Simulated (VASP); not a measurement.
Set up this calculation in VASP 6.6.1, as the native input.

```yaml
Task: single point
Functional: PBE
Potentials_or_basis: VASP PAW PBE potentials, release 64 (Ag, B)
Cutoff: 500 eV
k_mesh: 14 × 14 × 14
Occupations: gaussian, width 0.1 eV
Spin: no spin polarisation
Dipole_correction: no
Further_INCAR_settings: ALGO = Normal; EDIFF = 1e-06; NBANDS = 22
```

The structure of AgB lies in POSCAR:

```
AgB
1.0
    0.0000000000      2.9780449563      2.9780449563
    2.9780449563      0.0000000000      2.9780449563
    2.9780449563      2.9780449563      0.0000000000
Ag B
2 2
Direct
    0.2500000000      0.2500000000      0.2500000000
    0.0000000000      0.0000000000      0.0000000000
    0.7500000000      0.7500000000      0.7500000000
    0.5000000000      0.5000000000      0.5000000000
```

These files were run (other wordings do the same):

INCAR

```
ALGO     = Normal         # electronic algorithm
EDIFF    = 1E-6           # SCF threshold, eV
ENCUT    = 500            # plane-wave cutoff, eV
GGA      = PE             # functional
GGA_COMPAT= F            
ISIF     = 2              # what is computed and relaxed
ISMEAR   = 0              # smearing method
LASPH    = T              # aspherical terms in the spheres
LCHARG   = T              # write CHGCAR
LELF     = T              # ELF
LREAL    = F              # projectors in reciprocal space
LVHAR    = T            
LWAVE    = F              # write WAVECAR
NBANDS   = 22             # bands
NELM     = 120            # most SCF steps
PREC     = Accurate       # precision mode
SIGMA    = 0.1            # smearing width, eV
```

KPOINTS

```
k-points
0
Gamma
  14 14 14
```

Potentials or basis: VASP PAW PBE potentials, release 64 (Ag, B).

Run with:

```bash
$ cat potpaw_PBE.64/Ag/POTCAR potpaw_PBE.64/B/POTCAR > POTCAR
$ mpirun -np 1 vasp_std > vasp.out
```

It gave:

```yaml
Pressure: -0.2 GPa
Band_gap_on_the_k_mesh: zero (bands 14 and 15 overlap by 0.59 eV)
```

It took 87 s on 1 thread of Intel Xeon 8481C, with other jobs on the host, peak memory 0.24 GiB.
